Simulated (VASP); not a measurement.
## TiO: single point with LDA+U

TiO:

```
Ti O
1.0
     3.00943    0.00000    0.00000
    -1.50472    2.60625    0.00000
     0.00000    0.00000    2.93706
Ti O
1 1
Direct
  0.00000 0.00000 0.00000
  0.66667 0.33333 0.50000
```

```json
{
  "Program": "VASP 6.6.1",
  "Task": "single point",
  "Functional": "LDA",
  "Potentials or basis": "VASP PAW LDA potentials, release 64 (Ti_sv, O)",
  "Cutoff": "600 eV",
  "k mesh": "7 × 7 × 6",
  "Occupations": "gaussian, width 0.05 eV",
  "Spin": "collinear spin",
  "Starting moments": "[1.11, 0.02] μB",
  "Fixed moment": "1.5 μB",
  "Hubbard terms": "Ti d U = 1.0 eV"
}
```

- Pressure: -25.8 GPa
- Net moment: 1.50 μB per cell
- Site moments: Ti +1.18; O +0.01 μB
- Valence electrons inside the program's atomic spheres: Ti 10.19; O 4.94

Stress tensor (GPa, compression positive):
```
-24.59   0.00   0.00
  0.00 -24.59   0.00
  0.00   0.00 -28.29
```

Eigenvalues of the final occupation matrices:
```csv
site,spin,trace,eigenvalues
site 1 d,1,1.56,0.14 0.14 0.42 0.43 0.43
site 1 d,2,0.42,0.06 0.06 0.08 0.08 0.15
```

Wall time 20 s on 1 thread of Intel Xeon 8481C, on a shared host, peak memory 0.15 GiB.

Caveat: the cell stands under tension; the total moment is fixed, so each spin has its own Fermi level and the state may be an excited one.
